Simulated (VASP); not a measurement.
A run of VASP 6.6.1:

The input INCAR:

```
SYSTEM = Mo7S10
ALGO = Fast ; EDIFF = 1E-6
ENCUT = 520 ; GGA = PE
ISIF = 2 ; ISMEAR = 0
IVDW = 12 ; KPAR = 4
LASPH = .True. ; LCHARG = .True.
LREAL = Auto ; LVHAR = .True.
LWAVE = .False. ; NBANDS = 93
NELM = 80 ; PREC = Accurate
SIGMA = 0.1
```

File KPOINTS:

```
k-points
0
Gamma
  5 5 5
  0 0 0
```

Contents of POSCAR:

```
Mo7S10
1.0
    1.2617750000      4.5709030000     -6.2208780000
    2.4559470000     -3.3746350000     -6.0245500000
   -4.6179290000     -0.9383970000     -6.4581690000
Mo S
7 10
Direct
    0.3700737249      0.8915913851      0.7116015867
    0.6444133794      0.4447036193      0.8878679355
    0.1371115476      0.3100565900      0.5605990834
    0.8398596532      0.6933258683      0.4786492482
    0.2539606525      0.5984438599      0.1433554722
    0.5951334662      0.1175265132      0.3127828499
    0.9754064402      0.0780332534      0.9671297355
    0.6512252755      0.0788202395      0.0053125310
    0.3242370123      0.5134098810      0.8726696565
    0.0570810691      0.9736688933      0.6928437745
    0.5360991850      0.7664032804      0.4379377938
    0.9706101910      0.4519109062      0.3149368264
    0.4488200131      0.2326408622      0.5921981591
    0.9066566080      0.0458916381      0.3232552545
    0.5750603514      0.5170463351      0.1624444862
    0.2932436888      0.9474272770      0.0188309305
    0.9729705158      0.4983564309      0.7817589578
```

Potentials or basis: VASP PAW PBE potentials, release 64 (Mo_sv, S).

Run with:

```console
$ cat potpaw_PBE.64/Mo_sv/POTCAR potpaw_PBE.64/S/POTCAR > POTCAR
$ mpirun -np 4 vasp_std > vasp.out
```

Hardware: 4 MPI ranks on Oxide Virtual Turin-like Processor, with other jobs on the host.

How long does it take, and how much memory?

Wall time 37 min on 4 MPI ranks on Oxide Virtual Turin-like Processor (shared host), peak memory 1.2 GiB a rank. Counts: scf iterations 20, k points 63.
